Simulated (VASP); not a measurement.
Rb, 1 atom in the cell. It takes space group Immm (No. 71, orthorhombic). Conventional cell: a = 5.135 Å, b = 5.160 Å, c = 7.280 Å, α = 90.00°, β = 90.00°, γ = 90.00°. This isn't the form of Rb at room conditions, which is bcc.

* Program: VASP 6.6.1
* Task: single point
* Functional: PBEsol
* Potentials or basis: VASP PAW PBE potentials, release 64 (Rb_sv)
* Cutoff: 500 eV
* k mesh: 8 × 8 × 8
* Occupations: fermi-dirac, width 0.1 eV
* Spin: no spin polarisation
* Dipole correction: no
* Further INCAR settings: ALGO = Normal; EDIFF = 1e-06; NBANDS = 10

Potentials or basis: VASP PAW PBE potentials, release 64 (Rb_sv).

Run with:

```sh
$ cat potpaw_PBE.64/Rb_sv/POTCAR > POTCAR
$ mpirun -np 1 vasp_std > vasp.out
```

Hardware: 1 thread of Intel Xeon 8481C (shared host).

Question: Estimate the wall time of this run.

Answer: Run time: 84 s on 1 thread of Intel Xeon 8481C, with other jobs on the host, peak memory 0.27 GiB. Counts: scf iterations 10, k points 95.
